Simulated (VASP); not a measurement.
# BiTe (R-3m) in VASP: single point with PBEsol

Aim: the single point of BiTe with PBEsol.

Program: VASP 6.6.1. These are calculated values, not measurements. Logs are shortened: lines on timing, memory, paths and dates and some standing lists are left out, and cuts for length are marked.

### Step 1. The cell of the first run

It takes space group R-3m (No. 166, trigonal). The conventional cell has a = 4.864 Å, b = 4.864 Å, c = 9.328 Å, α = 90.00°, β = 90.00°, γ = 120.00°. Within 4.2 Å of Bi (site symmetry -3m) lie 6 Te at 3.21 Å and 6 Bi at 4.19 Å. Te (site symmetry -3m) has 6 Bi at 3.21 Å and 6 Te at 4.19 Å within 4.2 Å.

### Step 2. Single point, PBEsol

INCAR

```
SYSTEM = BiTe
PREC = Accurate
ENCUT = 500
EDIFF = 1E-6
ISMEAR = 0
SIGMA = 0.15
LREAL = .FALSE.
LASPH = .TRUE.
NELM = 120
ALGO = Normal
ISIF = 2
LWAVE = .FALSE.
LCHARG = .FALSE.
GGA = PS
NBANDS = 18
GGA_COMPAT = .FALSE.
```

KPOINTS

```
Automatic mesh
0
G
  18 18 18
  0 0 0
```

POSCAR

```
BiTe
1.0
    2.4321170278      1.4041834207      3.1093293297
   -2.4321170278      1.4041834207      3.1093293297
    0.0000000000     -2.8083668414      3.1093293297
Bi Te
1 1
Direct
    0.5000000000      0.5000000000      0.5000000000
    0.0000000000      0.0000000000      0.0000000000
```

Potentials or basis: VASP PAW PBE potentials, release 64 (Bi_d, Te).

Run with:

```bash
> cat potpaw_PBE.64/Bi_d/POTCAR potpaw_PBE.64/Te/POTCAR > POTCAR
> mpirun -np 1 vasp_std > vasp.out
```

OUTCAR:

```text
SYSTEM = BiTe
   PREC = Accurate
   ENCUT = 500
   EDIFF = 1E-6
   ISMEAR = 0
   LREAL = .FALSE.
   LASPH = .TRUE.
   NELM = 120
   ISIF = 2
   GGA = PS

 ion  position               nearest neighbor table
   1  0.500  0.500  0.500-   2 3.21   2 3.21   2 3.21   2 3.21   2 3.21   2 3.21
   2  0.000  0.000  0.000-   1 3.21   1 3.21   1 3.21   1 3.21   1 3.21   1 3.21

  LATTYP: Found a trigonal (rhomboedric) cell.
 ALAT       =     4.1898512141
 COS(alpha) =     0.3260902645

  Lattice vectors:

 A1 = (   2.4321170278,   1.4041834207,   3.1093293297)
 A2 = (  -2.4321170278,   1.4041834207,   3.1093293297)
 A3 = (   0.0000000000,  -2.8083668414,   3.1093293297)

Analysis of symmetry for initial positions (statically):
=====================================================================
 Subroutine PRICEL returns:
 Original cell was already a primitive cell.

 Routine SETGRP: Setting up the symmetry group for a
 trigonal (rhombohedral) supercell.

 Subroutine GETGRP returns: Found 12 space group operations
 (whereof 12 operations were pure point group operations)
 out of a pool of 12 trial point group operations.

The static configuration has the point symmetry D_3d.

Analysis of symmetry for dynamics (positions and initial velocities):
=====================================================================
 Subroutine PRICEL returns:
 Original cell was already a primitive cell.

 Routine SETGRP: Setting up the symmetry group for a
 trigonal (rhombohedral) supercell.

 Subroutine GETGRP returns: Found 12 space group operations
 (whereof 12 operations were pure point group operations)
 out of a pool of 12 trial point group operations.

The dynamic configuration has the point symmetry D_3d.

 Subroutine INISYM returns: Found 12 space group operations
 (whereof 12 operations are pure point group operations),
 and found     1 'primitive' translations

----------------------------------------------------------------------------------------

                                     Primitive cell

  volume of cell :      63.7127

  direct lattice vectors                    reciprocal lattice vectors
     2.432117028  1.404183421  3.109329330     0.205582213  0.118692946  0.107204255
    -2.432117028  1.404183421  3.109329330    -0.205582213  0.118692946  0.107204255
     0.000000000 -2.808366841  3.109329330     0.000000000 -0.237385892  0.107204255

[... 80 lines left out ...]
   LASPH  =      T    aspherical Exc in radial PAW
   ENCUT  =  500.0 eV  36.75 Ry    6.06 a.u.   7.64  7.64  7.64*2*pi/ulx,y,z
   NELM   =    120;   NELMIN=  2; NELMDL= -5     # of ELM steps
   EDIFF  = 0.1E-05   stopping-criterion for ELM
   LREAL  =      F    real-space projection
   EDIFFG = 0.1E-04   stopping-criterion for IOM
   NSW    =      0    number of steps for IOM
   IBRION =     -1    ionic relax: 0-MD 1-quasi-New 2-CG
   NFREE  =      0    steps in history (QN), initial steepest desc. (CG)
   ISIF   =      2    stress and relaxation
   ISYM   =      2    0-nonsym 1-usesym 2-fastsym
   POTIM  = 0.5000    time-step for ionic-motion
   TEBEG  =    0.0;   TEEND  =   0.0 temperature during run
   PSTRESS=    0.0 pullay stress
   NELECT =      21.0000    total number of electrons
   NUPDOWN=      -1.0000    fix difference up-down
   EMIN   =  10.00;   EMAX   =-10.00  energy-range for DOS
   EFERMI =   0.00;   METHOD = LEGACY
   ISMEAR =     0;   SIGMA  =   0.15  broadening in eV -4-tet -1-fermi 0-gaus
   EFERMI_NEDOS =   21; number of points for ismear=-14 and -15
   IALGO  =     38    algorithm
   IMIX   =      4    mixing-type and parameters
     AMIX     =   0.40;   BMIX     =  1.00
     AMIX_MAG =   1.60;   BMIX_MAG =  1.00
  volume/ion in A,a.u.               =      31.86       214.98
  Fermi-wavevector in a.u.,A,eV,Ry     =   1.130852  2.137001 17.399493  1.278827
  Thomas-Fermi vector in A             =   2.267550
   LORBIT       =      0    0 simple, 1 ext, 2 COOP (PROOUT), +10 PAW based schemes
   GGA     = PS    functional components
   LHFCALC =     F    Hartree Fock is set to
   AEXX    =    0.0000 exact exchange contribution
   IVDW    =     0    specifies the selected vdW correction
   LEPSILON=     F    determine dielectric tensor
   LRPA    =     F    only Hartree local field effects (RPA)
 non-spin polarized calculation
 Gauss-broadening in eV      SIGMA  =   0.15
  energy-cutoff  :      500.00
  volume of cell :       63.71
 maximum number of plane-waves:      1634
   NGX = 15   NGY = 15   NGZ = 15

 number of electron      21.0000008 magnetization

 Free energy of the ion-electron system (eV)
  ---------------------------------------------------
  ext. energy  EPLUGINS =         0.00000000
  ---------------------------------------------------
  free energy    TOTEN  =        -8.01151866 eV

  energy without entropy =       -7.99855770  energy(sigma->0) =       -8.00503818

 E-fermi :   7.1214     XC(G=0):  -9.9036

 val. band max:        7.1195167672   @ k =  -0.2222   0.2222   0.0000
 cond. band min:       7.1214842040   @ k =  -0.2222   0.4444   0.2222
 fundamental gap:      0.0019674368
 Fermi energy:         7.1214494473

 k-point     1 :       0.0000    0.0000    0.0000
  band No.  band energies     occupation
      1     -15.9920      2.00000
      2     -15.9920      2.00000
      3     -15.9808      2.00000
      4     -15.9808      2.00000
      5     -15.9582      2.00000
      6      -6.6406      2.00000
[... 481 lines left out ...]
      5     -15.9573      2.00000
      6      -6.1132      2.00000
[... 10 lines left out ...]
     17      15.6150      0.00000
     18      16.1408      0.00000

 [... further k-points ...]

------------------------ aborting loop because EDIFF is reached ----------------------------------------

  FORCE on cell =-STRESS in cart. coord.  units (eV):
  Direction    XX          YY          ZZ          XY          YZ          ZX
  --------------------------------------------------------------------------------------
  -------------------------------------------------------------------------------------
  Total       -0.3365679     -0.3365679      0.0580649     -0.0000000      0.0000000      0.0000000
  in kB       -8.4636368     -8.4636368      1.4601527     -0.0000000      0.0000000      0.0000000
  external PRESSURE =      -5.1557070 kB  Pullay stress =       0.0000000 kB

 VOLUME and BASIS-vectors are now :
 -----------------------------------------------------------------------------
  energy-cutoff  :      500.00
  volume of cell :       63.71
      direct lattice vectors                 reciprocal lattice vectors
     2.432117028  1.404183421  3.109329330     0.205582213  0.118692946  0.107204255
    -2.432117028  1.404183421  3.109329330    -0.205582213  0.118692946  0.107204255
     0.000000000 -2.808366841  3.109329330     0.000000000 -0.237385892  0.107204255

 POSITION                                       TOTAL-FORCE (eV/Angst)
 -----------------------------------------------------------------------------------
      0.00000      0.00000      4.66399        -0.000000     -0.000000      0.000000
      0.00000      0.00000      0.00000         0.000000      0.000000     -0.000000
 -----------------------------------------------------------------------------------
    total drift:                               -0.000000      0.000000     -0.000000

  FREE ENERGIE OF THE ION-ELECTRON SYSTEM (eV)
  ---------------------------------------------------
  free  energy   TOTEN  =        -8.0115186628 eV

  energy  without entropy=       -7.9985577044  energy(sigma->0) =       -8.00503818
```

OSZICAR:

```text
N       E                     dE             d eps       ncg     rms          rms(c)
DAV:   1     0.155388974408E+03    0.15539E+03   -0.97812E+03 20920   0.111E+03
DAV:   2     0.372159873172E+01   -0.15167E+03   -0.14771E+03 22228   0.304E+02
DAV:   3    -0.772678396437E+01   -0.11448E+02   -0.11331E+02 25606   0.871E+01
DAV:   4    -0.804520580998E+01   -0.31842E+00   -0.31793E+00 26762   0.155E+01
DAV:   5    -0.805574445975E+01   -0.10539E-01   -0.10538E-01 28066   0.260E+00    0.622E+00
DAV:   6    -0.801195428259E+01    0.43790E-01   -0.12636E-01 30886   0.231E+00    0.388E+00
DAV:   7    -0.801213384703E+01   -0.17956E-03   -0.33069E-02 26662   0.998E-01    0.642E-01
DAV:   8    -0.801146914921E+01    0.66470E-03   -0.56886E-03 26654   0.532E-01    0.133E-01
DAV:   9    -0.801152195242E+01   -0.52803E-04   -0.53489E-04 23382   0.141E-01    0.480E-02
DAV:  10    -0.801152076233E+01    0.11901E-05   -0.29952E-05 28068   0.346E-02    0.261E-02
DAV:  11    -0.801151906877E+01    0.16936E-05   -0.91998E-06 28636   0.210E-02    0.299E-03
DAV:  12    -0.801151866281E+01    0.40597E-06   -0.20579E-06 15206   0.115E-02
   1 F= -.80115187E+01 E0= -.80050382E+01  d E =-.129610E-01
```

Wall time 4.5 min (1 thread of Oxide Virtual Turin-like, shared host); peak memory 0.64 GiB.

What came out:

```
Free energy            : -8.0115 eV
Pressure               : -0.5 GPa
Band gap on the k mesh : zero (an odd number of electrons rules out a gap without spin polarisation)
```

Stress tensor (GPa, compression positive):
```
-0.85  0.00  0.00
 0.00 -0.85  0.00
 0.00  0.00  0.15
```

Caveat: the PAW data sets were made with another functional, which shifts forces and pressure a little; spin-orbit coupling is left out, which moves the levels of the heavy elements; an odd number of electrons without spin polarisation forces a metal; a magnetic or distorted state may lie lower.
